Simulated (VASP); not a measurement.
A run of VASP 6.6.1 is set up as follows.

INCAR

```
  PREC = Accurate
  ENCUT = 520
  EDIFF = 1E-6
  ISMEAR = 0
  SIGMA = 0.15
  LREAL = False
  LASPH = True
  NELM = 100
  ALGO = Fast
  ISIF = 2
  LWAVE = False
  LCHARG = False
  GGA = PS
  NBANDS = 16
```

Contents of KPOINTS:

```
Automatic mesh
0
Gamma
  24 24 20
```

File POSCAR:

```
Ir
1.0
    0.0000000000     -1.9197000000     -1.9197000000
   -1.9197000000      0.0000000000     -1.9197000000
    1.9197000000      1.9197000000     -3.8394000000
Ir
2
Direct
    0.5159514690      0.5159514690      0.4999946635
   -0.0159514690     -0.0159514690      0.0000053365
```

Potentials or basis: VASP PAW PBE potentials, release 64 (Ir).

Launch:

```bash
$ cat potpaw_PBE.64/Ir/POTCAR > POTCAR
$ mpirun -np 1 vasp_std > vasp.out
```

Question: Estimate the band gap on the k mesh.

Answer: Zero (bands 9 and 10 overlap by 2.79 eV).

Question: Predict the largest force.

Answer: 0.693 eV/Å.

Question: Predict the pressure.

Answer: -0.7 GPa.

Forces on the atoms (eV/Å):
```
Ir   0.297  0.297  0.551
Ir  -0.297 -0.297 -0.551
```

Caveat: the cell differs from its parent crystal (atoms displaced along a vibrational mode); the PAW data sets were made with another functional, which shifts forces and pressure a little; spin-orbit coupling is left out, which moves the levels of the heavy elements.

Time and hardware: the PBEsol single point behind this (2 atoms in its input) took 11 min (wall time) on one MPI rank of Intel Xeon 6975P-C (Granite Rapids). The host was shared, so the time is rough.
